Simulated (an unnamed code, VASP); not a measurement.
# PbO2 in VASP and in the unnamed code

```xyz
6
Lattice="3.7853 0.0000 0.0000 0.0000 3.7853 0.0000 0.0000 0.0000 5.7444" Properties=species:S:1:pos:R:3 pbc="T T T"
Pb    0.0000    0.0000    0.0000
Pb    1.8926    1.8926    2.8722
O     0.0000    1.8926    1.0672
O     0.0000    1.8926    3.9395
O     1.8926    0.0000    1.8050
O     1.8926    0.0000    4.6772
```

Alike in both runs: functional PBE; k mesh 4 × 4 × 4; occupations gaussian, width 0.1 eV; no spin polarisation.

The unnamed code relaxed the structure, and its values are those at the end. VASP's run is a single point on that final structure, the one shown.

|  | VASP | unnamed code |
| --- | --- | --- |
| version | VASP 6.6.1 | unnamed code |
| potentials or method | VASP PAW PBE potentials, release 64 (Pb_d, O) | scalar-relativistic, plane waves, PAW |
| plane-wave cutoff (eV) | 520 | 420 |
| valence electrons in the cell | 52 | 52 |

The unnamed code gave:

| Quantity | Value |
| --- | --- |
| gap on the k mesh at the Fermi level (eV) | none |
| pressure (GPa) | -0.3 |
| rms of the force components (eV/Å) | 0.005 |

Problem. What did VASP give for the same quantities?

Solution. gap on the k mesh at the Fermi level (eV): none; pressure (GPa): 0.0; rms of the force components (eV/Å): 0.008.

A gap of «none» marks a metal or a gap that the smearing closes. The functional is the same, so the differences come from potentials, cutoffs and numerics.

The k mesh is coarse, so the values compare programs but aren't converged. Neither program's run includes spin-orbit coupling.

Cost of the runs:

- unnamed code: 20 s of wall time on 1 thread of an Intel Xeon Platinum 8375C (Ice Lake), started by `dft run input.yaml --threads 1 --pin off --max-ram 2560MiB --backend cpu --events-out ev --progress --plain --runs-dir out`.

Each time is that of a single run on a host shared with other jobs, which can slow it. The unnamed code's time covers its whole relaxation, of 6 steps. The unnamed code was a development build. These times show the scale of the cost.
